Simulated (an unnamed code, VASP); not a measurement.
MgAg2F6 in VASP and in the unnamed code

INCAR

```
PREC = Accurate ; ENCUT = 600
EDIFF = 1E-7 ; ISMEAR = 0
SIGMA = 0.1 ; LREAL = False
LASPH = True ; NELM = 200
ALGO = Normal ; ISIF = 3
LWAVE = False ; LCHARG = False
ISPIN = 2 ; MAGMOM = 0 1 1 0 0 0 0 0 0
LORBIT = 11 ; LMAXMIX = 4
GGA = PE ; IBRION = 2
NSW = 90 ; EDIFFG = -0.04
GGA_COMPAT = False ; NELMIN = 4
```

KPOINTS

```
regular mesh
0
Gamma
  4 4 4
```

File POSCAR:

```
MgAg2F6
1.0
    0.0000000000      4.0336011100      4.0336011100
    4.0336011100      0.0000000000      4.0336011100
    4.0336011100      4.0336011100      0.0000000000
Mg Ag F
1 2 6
Direct
    0.0000000000      0.0000000000      0.0000000000
    0.2500000000      0.2500000000      0.2500000000
    0.7500000000      0.7500000000      0.7500000000
    0.7751490000      0.2248510000      0.2248510000
    0.2248510000      0.7751490000      0.7751490000
    0.2248510000      0.7751490000      0.2248510000
    0.7751490000      0.2248510000      0.7751490000
    0.2248510000      0.2248510000      0.7751490000
    0.7751490000      0.7751490000      0.2248510000
```

Input for the unnamed code:

```yaml
crystal:
  lattice:
    - [0.0, 4.03360111, 4.03360111]
    - [4.03360111, 0.0, 4.03360111]
    - [4.03360111, 4.03360111, 0.0]
  atoms:
    - { symbol: Mg, position: [0.0, 0.0, 0.0] }
    - { symbol: Ag, position: [0.25, 0.25, 0.25], spin: 1.0 }
    - { symbol: Ag, position: [0.75, 0.75, 0.75], spin: 1.0 }
    - { symbol: F, position: [0.775149, 0.224851, 0.224851] }
    - { symbol: F, position: [0.224851, 0.775149, 0.775149] }
    - { symbol: F, position: [0.224851, 0.775149, 0.224851] }
    - { symbol: F, position: [0.775149, 0.224851, 0.775149] }
    - { symbol: F, position: [0.224851, 0.224851, 0.775149] }
    - { symbol: F, position: [0.775149, 0.775149, 0.224851] }
basis:
  ecutwfc: 420
kpoints:
  mp_grid: { grid: [4, 4, 4] }
hamiltonian:
  xc: pbe
scf:
  occupations: { method: gaussian, width: 0.1 }
  lower_state_search: "off"
output:
  forces: true
  stress: true
  eigenvalues: true
  populations: true
magnetization:
  spin_polarized: true
relax:
  adjacent_minimum: "off"
  f_tol: 0.04
  max_steps: 70
  cell: { stress_tol: 0.4 }
```

Change from the starting cell: species swapped into the Tl2CrF6 type (Fm-3m, No. 225).

Alike in both runs: task relaxation of cell and atoms; functional PBE; k mesh 4 × 4 × 4; occupations gaussian, width 0.1 eV; collinear spin.

|  | VASP | unnamed code |
| --- | --- | --- |
| version | VASP 6.6.1 | unnamed code |
| potentials or method | VASP PAW PBE potentials, release 64 (Mg, Ag, F), cutoff 600 eV | scalar-relativistic, plane waves, PAW |
| valence electrons in the cell | 66 | 90 |

|  | VASP | unnamed code | unnamed code less VASP |
| --- | --- | --- | --- |
| gap on the k mesh at the Fermi level, each at its own relaxed structure (eV) | none | none | - |
| net moment per atom (μB) | 0.22 | 0.22 | 0.000 |
| size of the moment on the site where the two differ most (μB) | 0.20 | 0.20 | +0.007 |
| relaxed volume (Å³/atom) | 12.29 | 12.41 | +0.116 |
| relaxed length of the cell vector where the two differ most in proportion (Å) | 5.388 | 5.405 | +0.0168 |

Site moments also hang on the region over which each program counts them. A gap of «none» marks a metal or a gap that the smearing closes. VASP's potentials hold 66 valence electrons a cell and the unnamed code's 90, so a difference there can come from the potentials and not from the codes.

Noted on VASP's run: the volume moved by over 15 %.

Cost of the runs:

|  | VASP | unnamed code |
| --- | --- | --- |
| wall time | not given | 69 s |
| run on | 1 core | 1 thread |
| processor | Intel Xeon 6975P-C (Granite Rapids) | Arm Neoverse V1 |
| launch command | `mpirun -np 1 vasp_std > vasp.out` | `dft run input.yaml --threads 1 --pin off --max-ram 2048MiB --backend cpu --events-out ev --progress --plain --runs-dir out` |

Each time is that of a single run on a host shared with other jobs, which can slow it. The unnamed code's time covers its whole relaxation, of 8 steps. The unnamed code was a development build. These times show the scale of the cost.
